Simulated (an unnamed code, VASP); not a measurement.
GaSb in VASP and in the unnamed code

```
CELL_PARAMETERS angstrom
4.39408 0.00000 0.00000
-2.19704 3.80539 0.00000
0.00000 0.00000 10.76305
ATOMIC_POSITIONS crystal
Ga 0.00000 0.00000 0.99999
Ga 0.33333 0.66667 0.33333
Ga 0.66667 0.33333 0.66666
Sb 0.00000 0.00000 0.25001
Sb 0.33333 0.66667 0.58334
Sb 0.66667 0.33333 0.91667
```

Alike in both runs: functional PBE; k mesh 12 × 12 × 4; occupations gaussian, width 0.1 eV; no spin polarisation.

The unnamed code relaxed the structure, and its values are those at the end. VASP's run is a single point on that final structure, the one shown.

|  | VASP | unnamed code |
| --- | --- | --- |
| version | VASP 6.6.1 | unnamed code |
| potentials or method | VASP PAW PBE potentials, release 64 (Ga_d, Sb) | scalar-relativistic, plane waves, PAW |
| plane-wave cutoff (eV) | 500 | 420 |
| valence electrons in the cell | 54 | 84 |

|  | VASP | unnamed code | unnamed code less VASP |
| --- | --- | --- | --- |
| gap on the k mesh at the Fermi level (eV) | none | none | - |
| pressure (GPa) | 0.0 | 0.0 | -0.05 |

A gap of «none» marks a metal or a gap that the smearing closes. VASP's potentials hold 54 valence electrons a cell and the unnamed code's 84, so a difference there can come from the potentials and not from the codes.

Spin-orbit coupling is off throughout.

Cost of the runs:

|  | VASP | unnamed code |
| --- | --- | --- |
| wall time | not given | 255 s |
| run on | 1 core | 1 thread |
| processor | virtual AMD Turin | Arm Neoverse V1 |
| launch command | `mpirun -np 1 vasp_std > vasp.out` | `dft run input.yaml --threads 1 --pin off --max-ram 2560MiB --backend cpu --events-out ev --progress --plain --runs-dir out` |

Each run was timed once on a host shared with other jobs, which can slow it. The unnamed code's time covers its whole relaxation, of 4 steps. The unnamed code was a development build. These times show the scale of the cost.
